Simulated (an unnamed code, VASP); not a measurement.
Al2GaAs3 in VASP and in the unnamed code

File INCAR:

```
ALGO = Normal
EDIFF = 1E-6
EDIFFG = -0.01
ENCUT = 600
GGA = PE
IBRION = 2
ISIF = 3
ISMEAR = 0
LASPH = T
LCHARG = F
LREAL = F
LWAVE = F
NELM = 100
NSW = 100
PREC = Accurate
SIGMA = 0.02
```

File KPOINTS:

```
k-points
0
Gamma
  10 10 10
```

File POSCAR:

```
Al2GaAs3
1.0
   -2.0291834259      2.0291834259      8.5791261279
    2.0291834259     -2.0291834259      8.5791261279
    2.0291834259      2.0291834259     -8.5791261279
Al Ga As
2 1 3
Direct
    0.6667805724      0.6667805724      0.0000000000
    0.3332194276      0.3332194276      0.0000000000
    0.0000000000      0.0000000000      0.0000000000
    0.4160887314      0.9160887314      0.5000000000
    0.0839112686      0.5839112686      0.5000000000
    0.7500000000      0.2500000000      0.5000000000
```

Input for the unnamed code:

```yaml
crystal:
  lattice:
    - [-2.0291834259, 2.0291834259, 8.5791261279]
    - [2.0291834259, -2.0291834259, 8.5791261279]
    - [2.0291834259, 2.0291834259, -8.5791261279]
  atoms:
    - { symbol: Al, position: [0.6667805724, 0.6667805724, 0.0] }
    - { symbol: Al, position: [0.3332194276, 0.3332194276, 0.0] }
    - { symbol: Ga, position: [0.0, 0.0, 0.0] }
    - { symbol: As, position: [0.4160887314, 0.9160887314, 0.5] }
    - { symbol: As, position: [0.0839112686, 0.5839112686, 0.5] }
    - { symbol: As, position: [0.75, 0.25, 0.5] }
basis:
  ecutwfc: 420
kpoints:
  mp_grid: { grid: [10, 10, 10] }
hamiltonian:
  xc: pbe
scf:
  occupations: { method: gaussian, width: 0.02 }
output:
  forces: true
  stress: true
  eigenvalues: true
relax:
  adjacent_minimum: "off"
  f_tol: 0.01
  max_steps: 80
  cell: { stress_tol: 0.05 }
```

Alike in both runs: task relaxation of cell and atoms; functional PBE; k mesh 10 × 10 × 10; occupations gaussian, width 0.02 eV; no spin polarisation.

```csv
,VASP,unnamed code
version,VASP 6.6.1,unnamed code
potentials or method,"VASP PAW PBE potentials, release 64 (Al, Ga_d, As)","scalar-relativistic, plane waves, PAW"
plane-wave cutoff (eV),600,420
valence electrons in the cell,34,64
```

```csv
,VASP,unnamed code,unnamed code less VASP
"gap on the k mesh at the Fermi level, each at its own relaxed structure (eV)",1.10,1.11,+0.013
relaxed volume (Å³/atom),23.63,23.57,-0.063
relaxed length of the cell vector where the two differ most in proportion (Å),9.061,9.064,+0.0029
```

VASP's potentials hold 34 valence electrons a cell and the unnamed code's 64, so a difference there can come from the potentials and not from the codes.

Run times:

|  | VASP | unnamed code |
| --- | --- | --- |
| wall time | not given | 5.3 min |
| run on | 1 core | 1 thread |
| processor | virtual AMD Turin | Intel Xeon at 2.5 GHz (Skylake/Cascade Lake) |
| launch command | `mpirun -np 1 vasp_std > vasp.out` | `dft run input.yaml --threads 1 --pin off --max-ram 2560MiB --backend cpu --events-out ev --progress --plain --runs-dir out` |

Each time is that of a single run on a shared host, so it is rough. The unnamed code's time covers its whole relaxation, of 3 steps. The unnamed code was a development build.
